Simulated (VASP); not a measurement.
Runs of VASP 6.6.1 on Ni. The structure is that of space group Fd-3m (No. 227), or close to it. The cells are those of the table. This isn't the form of Ni at room conditions, which is fcc.

```csv
cell,gap on the mesh (eV),pressure (GPa)
"a = 3.600 Å, angles 60.0°, 2 atoms",none,3.6
"a = 3.649 Å, angles 60.0°, 2 atoms",none,(a)
"a = 3.744 Å, angles 60.0°, 2 atoms",none,-5.0
"a = 3.790 Å, angles 60.0°, 2 atoms",none,-6.7
```

Alike in all rows: task single point; level RPBE; potentials or basis VASP PAW PBE potentials, release 64 (Ni); no spin polarisation; k mesh 12 × 12 × 12; cutoff (eV) 600; smearing fermi-dirac 0.1 eV.

Q: Fill in the values left out.

A: (a) 0.0.

Caveats: the PAW data sets were made with another functional, which shifts forces and pressure a little; the run has no spin polarisation; the cell stands under tension (at least some runs); the cell stands under pressure (at least some runs).

A gap of «none» marks levels without a gap at the run's occupations.

Cost: 4 timed runs behind this (RPBE single point; inputs of 2 atoms) took 95 s to 1.7 min of wall time each, on one MPI rank of Intel Xeon 8259CL. Launch command: `mpirun -np 1 vasp_std > vasp.out`. The hosts were shared, so the times are rough.
